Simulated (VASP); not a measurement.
A run of VASP 6.6.1 is set up as follows.

File POSCAR:

```
Mn
1.0
    2.2872117664      0.0000000000      0.0000000000
    0.0000000000      2.2872117664      0.0000000000
    0.0000000000      0.0000000000      2.2872117664
Mn
1
Direct
    0.0000000000      0.0000000000      0.0000000000
```

Contents of INCAR.step1:

```
PREC = Accurate
ENCUT = 400
EDIFF = 1E-6
ISMEAR = -1
SIGMA = 0.1
LREAL = F
LASPH = T
NELM = 200
ALGO = Normal
ISIF = 2
LWAVE = F
LCHARG = T
ISPIN = 2
MAGMOM = 3
LMAXMIX = 4
GGA = PE
NBANDS = 16
GGA_COMPAT = F
NEDOS = 2001
LORBIT = 11
```

File KPOINTS.step1:

```
regular mesh
0
Gamma
  16 16 16
```

Contents of INCAR.step2:

```
PREC = Accurate
ENCUT = 400
EDIFF = 1E-6
ISMEAR = -5
SIGMA = 0.1
LREAL = F
LASPH = T
NELM = 200
ALGO = Normal
ISIF = 2
LWAVE = F
LCHARG = F
ISPIN = 2
MAGMOM = 3
LORBIT = 11
LMAXMIX = 4
GGA = PE
NBANDS = 16
NEDOS = 2001
ICHARG = 11
GGA_COMPAT = F
```

KPOINTS.step2

```
regular mesh
0
Gamma
  24 24 24
```

Potentials or basis: VASP PAW PBE potentials, release 64 (Mn_pv).

Run with:

```bash
$ cat potpaw_PBE.64/Mn_pv/POTCAR > POTCAR
$ cp INCAR.step1 INCAR
$ cp KPOINTS.step1 KPOINTS
$ mpirun -np 1 vasp_std > vasp.out
$ cp INCAR.step2 INCAR
$ cp KPOINTS.step2 KPOINTS
$ mpirun -np 1 vasp_std > vasp.out
```

Problem. Estimate the site moments.

Solution. Mn +0.38 μB.

Problem. Estimate the net moment.

Solution. 0.38 μB per cell.

Timing: the VASP run behind this needed 80 s (wall time) on one MPI rank of Intel Xeon 8481C. The host was shared with other jobs, which can slow a run.
